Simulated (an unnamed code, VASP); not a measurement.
**Two plane-wave programs on CaHf**

The input INCAR:

```
SYSTEM = CaHf
ALGO = Fast
EDIFF = 1E-7
EDIFFG = -0.04
ENCUT = 600
GGA = PE
IBRION = 2
ISIF = 3
ISMEAR = 0
LASPH = .True.
LCHARG = .False.
LREAL = .False.
LWAVE = .False.
NELM = 100
NSW = 90
PREC = Accurate
SIGMA = 0.1
```

Contents of KPOINTS:

```
k-points
0
Gamma
  4 6 4
  0 0 0
```

POSCAR

```
CaHf
1.0
    5.2160358019      0.0000000000      0.0000000000
    0.0000000000      3.4517883983      0.0000000000
    0.0000000000      0.0000000000      5.3256163860
Ca Hf
2 2
Direct
    0.7500000000      0.0000000000      0.6870000000
    0.2500000000      0.0000000000      0.3130000000
    0.7500000000      0.5000000000      0.1880000000
    0.2500000000      0.5000000000      0.8120000000
```

Input for the unnamed code:

```yaml
crystal:
  lattice:
    - [5.2160358019, 0.0, 0.0]
    - [0.0, 3.4517883983, 0.0]
    - [0.0, 0.0, 5.325616386]
  atoms:
    - { symbol: Ca, position: [0.75, 0.0, 0.687] }
    - { symbol: Ca, position: [0.25, 0.0, 0.313] }
    - { symbol: Hf, position: [0.75, 0.5, 0.188] }
    - { symbol: Hf, position: [0.25, 0.5, 0.812] }
basis:
  ecutwfc: 420
kpoints:
  mp_grid: { grid: [4, 6, 4] }
hamiltonian:
  xc: pbe
scf:
  occupations: { method: gaussian, width: 0.1 }
  lower_state_search: "off"
output:
  forces: true
  stress: true
  eigenvalues: true
relax:
  adjacent_minimum: "off"
  f_tol: 0.04
  max_steps: 70
  cell: { stress_tol: 0.4 }
```

Alike in both runs: task relaxation of cell and atoms; functional PBE; k mesh 4 × 6 × 4; occupations gaussian, width 0.1 eV; no spin polarisation.

```csv
,VASP,unnamed code
version,VASP 6.6.1,unnamed code
potentials or method,"VASP PAW PBE potentials, release 64 (Ca_sv, Hf_pv), cutoff 600 eV","scalar-relativistic, plane waves, PAW"
valence electrons in the cell,40,72
```

|  | VASP | unnamed code | unnamed code less VASP |
| --- | --- | --- | --- |
| gap on the k mesh at the Fermi level, each at its own relaxed structure (eV) | none | none | - |
| relaxed volume (Å³/atom) | 29.06 | 29.21 | +0.149 |
| relaxed cell length with the largest relative difference (Å) | 6.827 | 6.862 | +0.0348 |

A gap of «none» marks a metal or a gap that the smearing closes. VASP's potentials hold 40 valence electrons a cell and the unnamed code's 72, so a difference there can come from the potentials and not from the codes.

Neither program's run includes spin-orbit coupling. Noted on VASP's run: the volume moved by over 15 %.

Run times:

- unnamed code: 127 s of wall time on 1 thread of an Intel Xeon Platinum 8375C (Ice Lake), started by `dft run input.yaml --threads 1 --pin off --max-ram 2560MiB --backend cpu --events-out ev --progress --plain --runs-dir out`.

Each run was timed once on a shared host, so it is rough. The unnamed code's time covers its whole relaxation, of 13 steps. The unnamed code was a development build. These times show the scale of the cost.
